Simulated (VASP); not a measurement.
Input of a VASP 6.6.1 run:

Contents of INCAR:

```
SYSTEM = SnTe
ALGO = Normal
EDIFF = 1E-7
EDIFFG = -0.002
ENCUT = 500
GGA = PS
GGA_COMPAT = .False.
IBRION = 2
ISIF = 3
ISMEAR = 0
IVDW = 12
LASPH = .True.
LCHARG = .False.
LREAL = .False.
LWAVE = .False.
NELM = 120
NELMIN = 4
NSW = 100
PREC = Accurate
SIGMA = 0.01
```

File KPOINTS:

```
k-points
0
Gamma
  10 10 10
  0 0 0
```

File POSCAR:

```
SnTe
1.0
    0.0000000000      3.1002224154      3.1002224154
    3.1002224154      0.0000000000      3.1002224154
    3.1002224154      3.1002224154      0.0000000000
Sn Te
1 1
Direct
    0.0000000000      0.0000000000      0.0000000000
    0.5000000000      0.5000000000      0.5000000000
```

Potentials or basis: VASP PAW PBE potentials, release 64 (Sn_d, Te).

Run with:

```sh
$ cat potpaw_PBE.64/Sn_d/POTCAR potpaw_PBE.64/Te/POTCAR > POTCAR
$ mpirun -np 1 vasp_std > vasp.out
```

(1) Estimate the band gap on the k mesh.

(2) Estimate the dispersion energy per atom.

Answers

(1) 0.29 eV.

(2) -0.408 eV.

Caveat: the relaxation stopped at its first step, so nothing moved; semilocal functionals underestimate gaps, and a narrow one can read as zero; spin-orbit coupling is left out, which moves the levels of the heavy elements.

Time and hardware: the PBEsol+D3(BJ) cell relaxation behind this (2 atoms in its input) took 27 s (wall time) on one MPI rank of Intel Xeon 8481C. The host was shared with other jobs.
